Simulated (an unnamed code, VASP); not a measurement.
**Sr2SO: VASP beside the unnamed code**

```
CELL_PARAMETERS angstrom
1.97121 1.13808 6.52316
-1.97121 1.13808 6.52316
0.00000 -2.27616 6.52316
ATOMIC_POSITIONS crystal
O 0.00000 0.00000 0.00000
S 0.50000 0.50000 0.50000
Sr 0.26082 0.26082 0.26082
Sr 0.73918 0.73918 0.73918
```

Alike in both runs: task single point; functional r2SCAN; k mesh 6 × 6 × 6; no spin polarisation.

|  | VASP | unnamed code |
| --- | --- | --- |
| version | VASP 6.6.1 | unnamed code |
| potentials or method | VASP PAW PBE potentials, release 64 (O, S, Sr_sv) | plane waves, PAW |
| plane-wave cutoff (eV) | 520 | 500 |
| occupations | gaussian, width 0.01 eV | fixed |
| valence electrons in the cell | 32 | 32 |

The unnamed code gave:

| Item | Value |
| --- | --- |
| gap on the k mesh at the Fermi level (eV) | 2.84 |
| pressure (GPa) | 0.0 |
| rms of the force components (eV/Å) | 0.000 |

**Question.** Estimate VASP's values.

**Answer.** gap on the k mesh at the Fermi level (eV): 2.81; pressure (GPa): 0.3; rms of the force components (eV/Å): 0.003.

VASP's potentials were made for PBE, not for r2SCAN. Atom by atom the forces differ by 0.003 eV/Å (rms over components).

Cost of the runs:

|  | VASP | unnamed code |
| --- | --- | --- |
| wall time | not given | 5.2 s |
| run on | 1 core | 2 threads |
| processor | Intel Xeon 6975P-C (Granite Rapids) | Arm Neoverse V1 |
| launch command | `mpirun -np 1 vasp_std > vasp.out` | `dft run input.yaml --threads 2 --pin off --max-ram 2764MiB --backend cpu --events-out ev --progress --plain --runs-dir out` |

Each run was timed once on a shared host, so it is rough. A time includes anything else that the run computed. The unnamed code was a development build.
